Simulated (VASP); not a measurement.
AlRh, 12 atoms in the cell. The cell holds a slab with vacuum, 12 atoms: a = 2.943 Å, b = 4.162 Å, c = 24.405 Å, α = 90.00°, β = 90.00°, γ = 90.00°. 

```yaml
Program: VASP 6.6.1
Task: relaxation of the atoms
Functional: PBEsol
Dispersion: D3(BJ)
Potentials_or_basis: VASP PAW PBE potentials, release 64 (Rh_pv, Al)
Cutoff: 520 eV
k_mesh: 13 × 9 × 1
Occupations: methfessel-paxton, width 0.1 eV
Spin: no spin polarisation
Dipole_correction: yes
Further_INCAR_settings: ALGO = Fast; EDIFF = 1e-06; IBRION = 2; EDIFFG = -0.01; NSW = 90
```

Potentials or basis: VASP PAW PBE potentials, release 64 (Rh_pv, Al).

Launch:

```console
$ cat potpaw_PBE.64/Rh_pv/POTCAR potpaw_PBE.64/Al/POTCAR > POTCAR
$ mpirun -np 4 vasp_std > vasp.out
```

Hardware: 4 MPI ranks on Intel(R) Xeon(R) Platinum 8488C (Sapphire Rapids) (shared host).

**Question.** Estimate the wall time of this run.

**Answer.** Run time: 21 min on 4 MPI ranks on Intel(R) Xeon(R) Platinum 8488C (Sapphire Rapids), with other jobs on the host, peak memory 0.72 GiB a rank. Counts: scf iterations 122, k points 35, ion steps 15.
